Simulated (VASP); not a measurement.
# SiO2 (P3_121) in VASP: a series of runs

SiO2 is run at these levels: PBE; tasks: single point.

Program: VASP 6.6.1. These are calculated values, not measurements. Logs are shortened: lines on timing, memory, paths and dates and some standing lists are left out, and cuts for length are marked.

## Step 1: The cell of the first run

It takes space group P3_121 (No. 152, trigonal). The conventional cell has a = 5.022 Å, b = 5.022 Å, c = 5.510 Å, α = 90.00°, β = 90.00°, γ = 120.00°. Within 2.2 Å of Si (site symmetry 2) lie 4 O at 1.63 Å. O (site symmetry 1) has 2 Si at 1.63 Å within 2.2 Å.

## Step 2: Single point, PBE

File INCAR:

```
ALGO     = Normal         # electronic algorithm
EDIFF    = 1E-6           # SCF threshold, eV
ENCUT    = 600            # plane-wave cutoff, eV
GGA      = PE             # functional
GGA_COMPAT= F            
ISIF     = 2              # what is computed and relaxed
ISMEAR   = 0              # smearing method
LASPH    = T              # aspherical terms in the spheres
LCHARG   = F              # write CHGCAR
LREAL    = F              # projectors in reciprocal space
LWAVE    = F              # write WAVECAR
NBANDS   = 34             # bands
NELM     = 120            # most SCF steps
PREC     = Accurate       # precision mode
SIGMA    = 0.02           # smearing width, eV
```

File KPOINTS:

```
k-points
0
Gamma
  9 9 6
```

File POSCAR:

```
SiO2
1.0
    5.0221338273      0.0000000000      0.0000000000
   -2.5110669136      4.3492954756      0.0000000000
    0.0000000000      0.0000000000      5.5102551250
Si O
3 6
Direct
    0.5232749824      0.0000000000      0.3333333333
    0.0000000000      0.5232749824      0.6666666667
    0.4767250176      0.4767250176      0.0000000000
    0.1591493665      0.4145322798      0.8717833139
    0.5854677202      0.7446170867      0.2051166472
    0.2553829133      0.8408506335      0.5384499806
    0.4145322798      0.1591493665      0.1282166861
    0.7446170867      0.5854677202      0.7948833528
    0.8408506335      0.2553829133      0.4615500194
```

Potentials or basis: VASP PAW PBE potentials, release 64 (Si, O).

On the command line:

```sh
$ cat potpaw_PBE.64/Si/POTCAR potpaw_PBE.64/O/POTCAR > POTCAR
$ mpirun -np 1 vasp_std > vasp.out
```

OUTCAR:

```text
EDIFF = 1E-6
   ENCUT = 600
   GGA = PE
   ISIF = 2
   ISMEAR = 0
   LASPH = T
   LREAL = F
   NELM = 120
   PREC = Accurate

 ion  position               nearest neighbor table
   1  0.523  0.000  0.333-   5 1.63   9 1.63   7 1.63   6 1.63   3 3.12   3 3.12   2 3.12   2 3.12

   2  0.000  0.523  0.667-   6 1.63   8 1.63   4 1.63   9 1.63   3 3.12   3 3.12   1 3.12   1 3.12

   3  0.477  0.477  0.000-   7 1.63   4 1.63   5 1.63   8 1.63   1 3.12   1 3.12   2 3.12   2 3.12

   4  0.159  0.415  0.872-   3 1.63   2 1.63
   5  0.585  0.745  0.205-   1 1.63   3 1.63
   6  0.255  0.841  0.538-   2 1.63   1 1.63
   7  0.415  0.159  0.128-   3 1.63   1 1.63
   8  0.745  0.585  0.795-   2 1.63   3 1.63
   9  0.841  0.255  0.462-   1 1.63   2 1.63

  LATTYP: Found a hexagonal cell.
 ALAT       =     5.0221338273
 C/A-ratio  =     1.0971940045

  Lattice vectors:

 A1 = (   5.0221338273,   0.0000000000,   0.0000000000)
 A2 = (  -2.5110669136,   4.3492954756,   0.0000000000)
 A3 = (   0.0000000000,   0.0000000000,   5.5102551250)

Analysis of symmetry for initial positions (statically):
=====================================================================
 Subroutine PRICEL returns:
 Original cell was already a primitive cell.

 Routine SETGRP: Setting up the symmetry group for a
 hexagonal supercell.

 Subroutine GETGRP returns: Found  6 space group operations
 (whereof  2 operations were pure point group operations)
 out of a pool of 24 trial point group operations.

The static configuration has the point symmetry C_2 .
 The point group associated with its full space group is D_3 .

Analysis of symmetry for dynamics (positions and initial velocities):
=====================================================================
 Subroutine PRICEL returns:
 Original cell was already a primitive cell.

 Routine SETGRP: Setting up the symmetry group for a
 hexagonal supercell.

 Subroutine GETGRP returns: Found  6 space group operations
 (whereof  2 operations were pure point group operations)
 out of a pool of 24 trial point group operations.

The dynamic configuration has the point symmetry C_2 .
 The point group associated with its full space group is D_3 .

 Subroutine INISYM returns: Found  6 space group operations
 (whereof  2 operations are pure point group operations),
 and found     1 'primitive' translations

----------------------------------------------------------------------------------------

                                     Primitive cell

  volume of cell :     120.3591

  direct lattice vectors                    reciprocal lattice vectors
     5.022133827  0.000000000  0.000000000     0.199118549  0.114961148  0.000000000
    -2.511066914  4.349295476  0.000000000     0.000000000  0.229922296  0.000000000
     0.000000000  0.000000000  5.510255125     0.000000000  0.000000000  0.181479800

  length of vectors
     5.022133827  5.022133827  5.510255125     0.229922296  0.229922296  0.181479800

  position of ions in fractional coordinates (direct lattice)
     0.523274982  0.000000000  0.333333333
     0.000000000  0.523274982  0.666666667
     0.476725018  0.476725018  0.000000000
     0.159149367  0.414532280  0.871783314
     0.585467720  0.744617087  0.205116647
     0.255382913  0.840850633  0.538449981
     0.414532280  0.159149367  0.128216686
     0.744617087  0.585467720  0.794883353
     0.840850633  0.255382913  0.461550019

  ion indices of the primitive-cell ions
   primitive index   ion index
                 1           1
                 2           2
                 3           3
                 4           4
                 5           5
                 6           6
                 7           7
                 8           8
                 9           9

----------------------------------------------------------------------------------------

 KPOINTS: k-points

Automatic generation of k-mesh.
 Grid dimensions read from file:
 generate k-points for:    9    9    6

 Generating k-lattice:

  Cartesian coordinates                     Fractional coordinates (reciprocal lattice)
     0.022124283  0.012773461  0.000000000     0.111111111  0.000000000  0.000000000
     0.000000000  0.025546922  0.000000000     0.000000000  0.111111111  0.000000000
     0.000000000  0.000000000  0.030246633     0.000000000  0.000000000  0.166666667

  Length of vectors
     0.025546922  0.025546922  0.030246633

  Shift w.r.t. Gamma in fractional coordinates (k-lattice)
     0.000000000  0.000000000  0.000000000

 Subroutine IBZKPT returns following result:
 ===========================================

 Found     62 irreducible k-points:

 Following reciprocal coordinates:
            Coordinates               Weight
  0.000000  0.000000  0.000000      1.000000
  0.111111  0.000000  0.000000      6.000000
  0.222222  0.000000  0.000000      6.000000
  0.333333  0.000000  0.000000      6.000000
  0.444444  0.000000  0.000000      6.000000
  0.111111  0.111111  0.000000      6.000000
[... 16 lines left out ...]
  0.222222  0.111111  0.166667     12.000000
 -0.111111  0.333333  0.166667     12.000000
 [... further k-points ...]
   k-points           NKPTS =     62   k-points in BZ     NKDIM =     62   number of bands    NBANDS=     34
   number of dos      NEDOS =    301   number of ions     NIONS =      9
   total plane-waves  NPLWV =  76800
   dimension x,y,z NGX =    40 NGY =   40 NGZ =   48
   dimension x,y,z NGXF=    80 NGYF=   80 NGZF=   96
   ions per type =               3   6
   NGX,Y,Z   is equivalent  to a cutoff of  13.24, 13.24, 14.48 a.u.
   NGXF,Y,Z  is equivalent  to a cutoff of  26.48, 26.48, 28.96 a.u.
 SYSTEM =  unknown system
   PREC   = accura    normal or accurate (medium, high low for compatibility)
   ISTART =      0    job   : 0-new  1-cont  2-samecut
   ICHARG =      2    charge: 1-file 2-atom 10-const
   ISPIN  =      1    spin polarized calculation?
   LNONCOLLINEAR =      F non collinear calculations
   LSORBIT =      F    spin-orbit coupling
   LASPH  =      T    aspherical Exc in radial PAW
   ENCUT  =  600.0 eV  44.10 Ry    6.64 a.u.  10.03 10.03 11.01*2*pi/ulx,y,z
   NELM   =    120;   NELMIN=  2; NELMDL= -5     # of ELM steps
   EDIFF  = 0.1E-05   stopping-criterion for ELM
   LREAL  =      F    real-space projection
   EDIFFG = 0.1E-04   stopping-criterion for IOM
   NSW    =      0    number of steps for IOM
   IBRION =     -1    ionic relax: 0-MD 1-quasi-New 2-CG
   NFREE  =      0    steps in history (QN), initial steepest desc. (CG)
   ISIF   =      2    stress and relaxation
   ISYM   =      2    0-nonsym 1-usesym 2-fastsym
   POTIM  = 0.5000    time-step for ionic-motion
   TEBEG  =    0.0;   TEEND  =   0.0 temperature during run
   PSTRESS=    0.0 pullay stress
   NELECT =      48.0000    total number of electrons
   NUPDOWN=      -1.0000    fix difference up-down
   EMIN   =  10.00;   EMAX   =-10.00  energy-range for DOS
   EFERMI =   0.00;   METHOD = LEGACY
   ISMEAR =     0;   SIGMA  =   0.02  broadening in eV -4-tet -1-fermi 0-gaus
   EFERMI_NEDOS =   21; number of points for ismear=-14 and -15
   IALGO  =     38    algorithm
   IMIX   =      4    mixing-type and parameters
     AMIX     =   0.40;   BMIX     =  1.00
     AMIX_MAG =   1.60;   BMIX_MAG =  1.00
  volume/ion in A,a.u.               =      13.37        90.25
  Fermi-wavevector in a.u.,A,eV,Ry     =   1.205024  2.277165 19.756779  1.452082
  Thomas-Fermi vector in A             =   2.340732
   LORBIT       =      0    0 simple, 1 ext, 2 COOP (PROOUT), +10 PAW based schemes
   GGA     = PE    functional components
   LHFCALC =     F    Hartree Fock is set to
   AEXX    =    0.0000 exact exchange contribution
   IVDW    =     0    specifies the selected vdW correction
   LEPSILON=     F    determine dielectric tensor
   LRPA    =     F    only Hartree local field effects (RPA)
 non-spin polarized calculation
 Gauss-broadening in eV      SIGMA  =   0.02
  energy-cutoff  :      600.00
  volume of cell :      120.36
 maximum number of plane-waves:      4047
   NGX = 21   NGY = 21   NGZ = 23

 number of electron      47.9999999 magnetization

 Free energy of the ion-electron system (eV)
  ---------------------------------------------------
  ext. energy  EPLUGINS =         0.00000000
  ---------------------------------------------------
  free energy    TOTEN  =       -71.16871738 eV

  energy without entropy =      -71.16871738  energy(sigma->0) =      -71.16871738

 E-fermi :   0.7297     XC(G=0):  -8.8928

 val. band max:        0.6250547654   @ k =   0.3333   0.3333   0.0000
 cond. band min:       6.3071473693   @ k =   0.0000   0.0000   0.0000
 fundamental gap:      5.6820926039
 Fermi energy:         0.7297258276

 k-point     1 :       0.0000    0.0000    0.0000
  band No.  band energies     occupation
      1     -18.6176      2.00000
      2     -17.1787      2.00000
      3     -17.1787      2.00000
      4     -16.5823      2.00000
      5     -16.5449      2.00000
      6     -16.5449      2.00000
[... 26 lines left out ...]
     33      13.2397      0.00000
     34      13.2430      0.00000

 k-point     2 :       0.1111    0.0000    0.0000
  band No.  band energies     occupation
      1     -18.5837      2.00000
      2     -17.2202      2.00000
      3     -17.1748      2.00000
      4     -16.5880      2.00000
      5     -16.5512      2.00000
      6     -16.5473      2.00000
[... 26 lines left out ...]
     33      13.0217      0.00000
     34      13.1300      0.00000
[... 775 lines left out ...]
     33      12.4273      0.00000
     34      12.9553      0.00000

 k-point    24 :      -0.1111    0.3333    0.1667
  band No.  band energies     occupation
      1     -18.3556      2.00000
      2     -17.5778      2.00000
      3     -17.0753      2.00000
      4     -16.5977      2.00000
      5     -16.5776      2.00000
      6     -16.5595      2.00000
[... 26 lines left out ...]
     33      12.6761      0.00000
     34      12.9511      0.00000

 [... further k-points ...]

------------------------ aborting loop because EDIFF is reached ----------------------------------------

  FORCE on cell =-STRESS in cart. coord.  units (eV):
  Direction    XX          YY          ZZ          XY          YZ          ZX
  --------------------------------------------------------------------------------------
  -------------------------------------------------------------------------------------
  Total       -0.1189036     -0.1189036     -0.0926257     -0.0000000     -0.0000000      0.0000000
  in kB       -1.5828020     -1.5828020     -1.2330003     -0.0000000     -0.0000000      0.0000000
  external PRESSURE =      -1.4662014 kB  Pullay stress =       0.0000000 kB

 VOLUME and BASIS-vectors are now :
 -----------------------------------------------------------------------------
  energy-cutoff  :      600.00
  volume of cell :      120.36
      direct lattice vectors                 reciprocal lattice vectors
     5.022133827  0.000000000  0.000000000     0.199118549  0.114961148  0.000000000
    -2.511066914  4.349295476  0.000000000     0.000000000  0.229922296  0.000000000
     0.000000000  0.000000000  5.510255125     0.000000000  0.000000000  0.181479800

 POSITION                                       TOTAL-FORCE (eV/Angst)
 -----------------------------------------------------------------------------------
      2.62796      0.00000      1.83675         0.011105     -0.000000      0.000000
     -1.31398      2.27588      3.67350        -0.005552      0.009617      0.000000
      1.19709      2.07342      0.00000        -0.005552     -0.009617     -0.000000
     -0.24165      1.80292      4.80375         0.001240      0.011123     -0.004683
      1.07051      3.23856      1.13025        -0.010253     -0.004487     -0.004683
     -0.82887      3.65711      2.96700         0.009013     -0.006635     -0.004683
      1.68220      0.69219      0.70651         0.009013      0.006635      0.004683
      2.26942      2.54637      4.38001         0.001240     -0.011123      0.004683
      3.58158      1.11074      2.54326        -0.010253      0.004487      0.004683
 -----------------------------------------------------------------------------------
    total drift:                                0.000002      0.000002     -0.000000

  FREE ENERGIE OF THE ION-ELECTRON SYSTEM (eV)
  ---------------------------------------------------
  free  energy   TOTEN  =       -71.1687173832 eV

  energy  without entropy=      -71.1687173832  energy(sigma->0) =      -71.16871738
```

Wall time 9.6 min (1 thread of Oxide Virtual Turin-like, shared host); peak memory 0.36 GiB.

What came out:

| Quantity | Value |
| --- | --- |
| Free energy | -71.1687 eV |
| Pressure | -0.1 GPa |
| Largest force | 0.012 eV/Å |
| Band gap on the k mesh | 5.68 eV (least direct gap 6.02 eV) |

Forces in eV/Å, atoms in the order of the input:
```
Si   0.011  0.000  0.000
Si  -0.006  0.010  0.000
Si  -0.006 -0.010  0.000
O    0.001  0.011 -0.005
O   -0.010 -0.004 -0.005
O    0.009 -0.007 -0.005
O    0.009  0.007  0.005
O    0.001 -0.011  0.005
O   -0.010  0.004  0.005
```

Levels at points of the mesh, in eV from the valence-band top:
| k point | band 22 | band 23 | band 24 | band 25 | band 26 | band 27 |
| --- | --- | --- | --- | --- | --- | --- |
| (0.00, 0.00, 0.00) | -0.49 | -0.33 | -0.33 | 5.68 | 9.07 | 9.07 |
| (0.00, 0.00, 0.50) | -0.12 | -0.12 | -0.12 | 7.58 | 7.58 | 8.77 |

A k mesh can miss the band edges.

[end of part 1 of 2]
